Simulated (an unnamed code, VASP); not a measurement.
## Two plane-wave programs on K

```xyz
1
Lattice="4.5260 0.0000 0.0000 0.0000 4.5260 0.0000 0.0000 0.0000 4.3104" Properties=species:S:1:pos:R:3 pbc="T T T"
K     0.0000    0.0000    0.0000
```

Change from the starting cell: strain +0.050 along x and y, +0.000 along z, atoms carried along.

Alike in both runs: task single point; functional r2SCAN; k mesh 12 × 12 × 12; occupations gaussian, width 0.15 eV; no spin polarisation.

|  | VASP | unnamed code |
| --- | --- | --- |
| version | VASP 6.6.1 | unnamed code |
| potentials or method | VASP PAW PBE potentials, release 64 (K_sv) | scalar-relativistic, plane waves, PAW |
| plane-wave cutoff (eV) | 520 | 500 |
| valence electrons in the cell | 9 | 9 |

|  | VASP | unnamed code | unnamed code less VASP |
| --- | --- | --- | --- |
| gap on the k mesh at the Fermi level (eV) | none | none | - |
| pressure (GPa) | -0.2 | -0.2 | +0.01 |
| traceless stress, the component that is largest in VASP (GPa) | 0.28 | 0.28 | -0.001 |

VASP's potentials were made for PBE, not for r2SCAN. A gap of «none» marks a metal or a gap that the smearing closes.
